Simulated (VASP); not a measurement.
A run of VASP 6.6.1 is set up as follows.

The input INCAR:

```
PREC = Accurate ; ENCUT = 400
EDIFF = 1E-6 ; ISMEAR = 0
SIGMA = 0.01 ; LREAL = F
LASPH = T ; NELM = 120
ALGO = Normal ; ISIF = 2
LWAVE = F ; LCHARG = T
LDIPOL = T ; IDIPOL = 3
DIPOL = 0.5 0.5 0.288 ; GGA = PE
LELF = T ; LVHAR = T
LVACPOTAV = T ; NBANDS = 19
GGA_COMPAT = F ; NELMDL = -8
```

The input KPOINTS:

```
Automatic mesh
0
Gamma
  12 12 1
```

File POSCAR:

```
TiTeSe
1.0
    3.6320365957      0.0000000000      0.0000000000
   -1.8160182979      3.1454359594      0.0000000000
    0.0000000000      0.0000000000     31.2814271632
Ti Se Te
1 1 1
Direct
    0.3333333333      0.6666666667      0.2921917649
    0.6666666667      0.3333333333      0.3388938767
    0.6666666667      0.3333333333      0.2320463332
```

Potentials or basis: VASP PAW PBE potentials, release 64 (Ti_sv, Se, Te).

The run is started by

```sh
$ cat potpaw_PBE.64/Ti_sv/POTCAR potpaw_PBE.64/Se/POTCAR potpaw_PBE.64/Te/POTCAR > POTCAR
$ mpirun -np 1 vasp_std > vasp.out
```

Question: Estimate the band gap on the k mesh.

Answer: 0.24 eV (least direct gap 0.65 eV).

Question: What does it give for the largest force?

Answer: 0.267 eV/Å.

Forces in eV/Å, atoms in the order of the input:
```
Ti   0.000  0.000  0.126
Se   0.000  0.000  0.141
Te   0.000  0.000 -0.267
```

Caveat: spin-orbit coupling is left out, which moves the levels of the heavy elements.

Timing: the PBE single point behind this (3 atoms in its input) took 2.5 min on one MPI rank of Intel Xeon 6975P-C (Granite Rapids). The host was shared with other jobs.
